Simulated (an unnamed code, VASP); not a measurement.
## BN: VASP beside the unnamed code

```
B N
1.0
     2.52140    0.00000    0.00000
    -1.26070    2.18360    0.00000
     0.00000    0.00000    4.23694
B N
2 2
Cartesian
  0.0000 1.4557 -0.0009
  1.2607 0.7279 2.1175
  0.0000 1.4557 1.5856
  1.2607 0.7279 3.7040
```

Change from the starting cell: strained cell.

Alike in both runs: functional LDA; k mesh 9 × 9 × 6; occupations gaussian, width 0.02 eV; no spin polarisation.

The unnamed code relaxed the structure, and its values are those at the end. VASP's run is a single point on that final structure, the one shown.

```csv
,VASP,unnamed code
version,VASP 6.6.1,unnamed code
potentials or method,"VASP PAW LDA potentials, release 64 (B, N), cutoff 600 eV","scalar-relativistic, plane waves, PAW"
valence electrons in the cell,16,16
```

```tsv
	VASP	unnamed code	unnamed code less VASP
gap on the k mesh at the Fermi level (eV)	4.87	4.89	+0.020
least direct gap on the mesh (eV)	8.05	8.06	+0.004
pressure (GPa)	-4.5	-5.4	-0.89
rms of the force components (eV/Å)	0.005	0.000	-0.0048
```

LDA's correlation is that of Perdew and Zunger in VASP and of Perdew and Wang (1992) in the unnamed code. The unnamed code's warnings: stress scf threshold loose.

How long it took:

|  | VASP | unnamed code |
| --- | --- | --- |
| wall time | not given | 1.8 s |
| run on | 1 core | 4 threads |
| processor | Intel Xeon 6975P-C | Intel Xeon Platinum 8259CL (Skylake/Cascade Lake) |
| launch command | `mpirun -np 1 vasp_std > vasp.out` | `dft run input.yaml --threads 4 --pin off --max-ram 10240MiB --backend cpu --events-out ev --progress --plain --runs-dir out` |

Each run was timed once on a shared host, so it is rough. The unnamed code's time covers its whole relaxation, of 4 steps. The unnamed code was a development build. These times show the scale of the cost.
